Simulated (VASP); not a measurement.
Here is a VASP 6.6.1 calculation.

File INCAR:

```
PREC     = Accurate       # precision mode
ENCUT    = 400            # plane-wave cutoff, eV
EDIFF    = 1E-6           # SCF threshold, eV
ISMEAR   = 0              # smearing method
SIGMA    = 0.04           # smearing width, eV
LREAL    = False          # projectors in reciprocal space
LASPH    = True           # aspherical terms in the spheres
NELM     = 120            # most SCF steps
ALGO     = Normal         # electronic algorithm
ISIF     = 2              # what is computed and relaxed
LWAVE    = False          # write WAVECAR
LCHARG   = False          # write CHGCAR
LDIPOL   = True         
IDIPOL   = 3            
DIPOL    = 0.5 0.5 0.630
GGA      = PS             # functional
NBANDS   = 20             # bands
GGA_COMPAT= False        
NELMDL   = -8
```

KPOINTS

```
regular mesh
0
Gamma
  12 12 1
```

Contents of POSCAR:

```
WSeS
1.0
    3.2386405220      0.0000000000      0.0000000000
   -1.6193202610      2.8047449658      0.0000000000
    0.0000000000      0.0000000000     25.1600000000
S W Se
1 1 1
Direct
    0.3333333333      0.6666666667      0.5668656791
    0.6666666667      0.3333333333      0.6274122771
    0.3333333333      0.6666666667      0.6947438010
```

Potentials or basis: VASP PAW PBE potentials, release 64 (S, W_sv, Se).

The run is started by

```sh
$ cat potpaw_PBE.64/S/POTCAR potpaw_PBE.64/W_sv/POTCAR potpaw_PBE.64/Se/POTCAR > POTCAR
$ mpirun -np 1 vasp_std > vasp.out
```

Q: What does it give for the largest force?

A: 0.065 eV/Å.

Q: Estimate the band gap on the k mesh.

A: 1.70 eV.

Forces in eV/Å, atoms in the order of the input:
```
S    0.000  0.000  0.004
W    0.000  0.000 -0.065
Se   0.000  0.000  0.062
```

Caveat: the PAW data sets were made with another functional, which shifts forces and pressure a little; spin-orbit coupling is left out, which moves the levels of the heavy elements.

Cost: the PBEsol single point behind this (3 atoms in its input) took 2.9 min of wall time on one MPI rank of Intel Xeon 8481C. The host was shared, so the time is rough.
